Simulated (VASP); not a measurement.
Runs of VASP 6.6.1 on BN. The structure is that of space group P6_3/mmc (No. 194), or close to it. The cells are those of the table. 

| cell | gap on the mesh (eV) | pressure (GPa) |
| --- | --- | --- |
| a = 2.430, b = 2.430, c = 6.454 Å, angles 90.0, 90.0, 120.0°, 4 atoms | 4.37 | (c) |
| a = 2.498, b = 2.498, c = 6.636 Å, angles 90.0, 90.0, 120.0°, 4 atoms | (b) | 5.0 |
| a = 2.520, b = 2.520, c = 6.694 Å, angles 90.0, 90.0, 120.0°, 4 atoms | 4.26 | -1.4 |
| a = 2.542, b = 2.542, c = 6.752 Å, angles 90.0, 90.0, 120.0°, 4 atoms | (a) | -7.1 |

Alike in all rows: task single point; level PBE; potentials or basis VASP PAW PBE potentials, release 64 (B, N); no spin polarisation; k mesh 12 × 12 × 4; cutoff (eV) 600; smearing gaussian 0.01 eV.

Task: Fill in the values left out.

Result: (a) 4.22; (b) 4.29; (c) 29.5.

Caveats: this functional lacks dispersion, which binds layers or chains, so the pressure and a relaxed spacing across them are unreliable; the stress differs along the axes, from 4 to 42 GPa (at least some runs); the cell stands under pressure (at least some runs); the stress differs along the axes, from -3 to 2 GPa (at least some runs); the stress differs along the axes, from -12 to 2 GPa (at least some runs).

A k mesh can miss the band edges.

Cost: 4 timed runs behind this (PBE single point; inputs of 4 atoms) needed 17 to 54 s of wall time each, on one MPI rank of Intel Xeon 8481C. Launch command: `mpirun -np 1 vasp_std > vasp.out`. The hosts were shared, so the times are rough.
